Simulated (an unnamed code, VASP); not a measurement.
## One calculation of MnO2, two programs

Contents of INCAR:

```
SYSTEM = MnO2
ALGO = Normal
EDIFF = 1E-6
ENCUT = 600
GGA_COMPAT = .False.
ISIF = 2
ISMEAR = 0
ISPIN = 2
LASPH = .True.
LCHARG = .False.
LDAU = .True.
LDAUJ = 0 0
LDAUL = 2 -1
LDAUPRINT = 1
LDAUTYPE = 2
LDAUU = 2.34 0
LMAXMIX = 4
LORBIT = 11
LREAL = .False.
LWAVE = .False.
MAGMOM = 2.5 -2.5 0 0 0 0
NBANDS = 38
NELM = 200
PREC = Accurate
SIGMA = 0.0615
```

Contents of KPOINTS:

```
k-points
0
Gamma
  4 4 6
  0 0 0
```

Contents of POSCAR:

```
MnO2
1.0
    4.4818854700      0.0000000000      0.0000000000
    0.0000000000      4.4818854700      0.0000000000
    0.0000000000      0.0000000000      2.9461749300
Mn O
2 4
Direct
    0.0000000000      0.0000000000      0.0000000000
    0.5000000000      0.5000000000      0.5000000000
    0.3040000000      0.3040000000      0.0000000000
    0.6960000000      0.6960000000      0.0000000000
    0.8040000000      0.1960000000      0.5000000000
    0.1960000000      0.8040000000      0.5000000000
```

Input for the unnamed code:

```yaml
crystal:
  lattice:
    - [4.48188547, 0.0, 0.0]
    - [0.0, 4.48188547, 0.0]
    - [0.0, 0.0, 2.94617493]
  atoms:
    - { symbol: Mn, position: [0.0, 0.0, 0.0], spin: 2.5 }
    - { symbol: Mn, position: [0.5, 0.5, 0.5], spin: -2.5 }
    - { symbol: O, position: [0.304, 0.304, 0.0] }
    - { symbol: O, position: [0.696, 0.696, 0.0] }
    - { symbol: O, position: [0.804, 0.196, 0.5] }
    - { symbol: O, position: [0.196, 0.804, 0.5] }
kpoints:
  mp_grid: { grid: [4, 4, 6], shift: [0, 0, 0] }
magnetization:
  spin_polarized: true
scf:
  occupations: { method: gaussian, width: 0.0615 }
  algorithm: density_mixing
  mixing: { preconditioner: kerker }
hamiltonian:
  pseudopotentials: { kind: paw }
  xc: lda
  hubbard:
    projectors: all-electron-ortho-atomic
    sites: [{ species: Mn, l: d, u_eff: 2.34 }]
basis:
  ecutwfc: 420
output:
  forces: true
  stress: true
  eigenvalues: true
```

Alike in both runs: task single point; functional LDA; k mesh 4 × 4 × 6; occupations gaussian, width 0.0615 eV; collinear spin; Hubbard terms Mn d U = 2.34 eV.

|  | VASP | unnamed code |
| --- | --- | --- |
| version | VASP 6.6.1 | unnamed code |
| potentials or method | VASP PAW LDA potentials, release 64 (Mn_pv, O), cutoff 600 eV | PAW plane waves |
| valence electrons in the cell | 50 | 54 |

VASP gave:

| Item | Value |
| --- | --- |
| gap on the k mesh at the Fermi level (eV) | none |
| pressure (GPa) | -22.8 |
| traceless stress, the component that is largest in VASP (GPa) | -3.63 |
| rms of the force components (eV/Å) | 0.199 |
| net moment per atom (μB) | 0.00 |
| size of the moment on the site where the two differ most (μB) | 2.79 |

Q: What did the unnamed code give for the same quantities?

A: gap on the k mesh at the Fermi level (eV): none; pressure (GPa): -23.5; traceless stress, the component that is largest in VASP (GPa): -3.48; rms of the force components (eV/Å): 0.212; net moment per atom (μB): 0.00; size of the moment on the site where the two differ most (μB): 2.51.

LDA's correlation is that of Perdew and Zunger in VASP and of Perdew and Wang (1992) in the unnamed code. Site moments also hang on the region over which each program counts them. The programs project onto different local orbitals, so the same U acts differently, and such runs can settle in different states. Atom by atom the forces differ by 0.013 eV/Å (rms over components). A gap of «none» marks a metal or a gap that the smearing closes. VASP's potentials hold 50 valence electrons a cell and the unnamed code's 54, so a difference there can come from the potentials and not from the codes.

How long it took:

|  | unnamed code | VASP |
| --- | --- | --- |
| wall time | 13 s | not given |
| run on | 1 thread | 1 core |
| processor | Arm Neoverse V2 | Intel Xeon 6975P-C |
| launch command | `dft run input.yaml --threads 1 --pin off --max-ram 2560MiB --backend cpu --events-out ev --progress --plain --runs-dir out` | `mpirun -np 1 vasp_std > vasp.out` |

Each run was timed once on a shared host, so it is rough. A run may also have computed things that aren't shown. The unnamed code was a development build. These times show the scale of the cost.
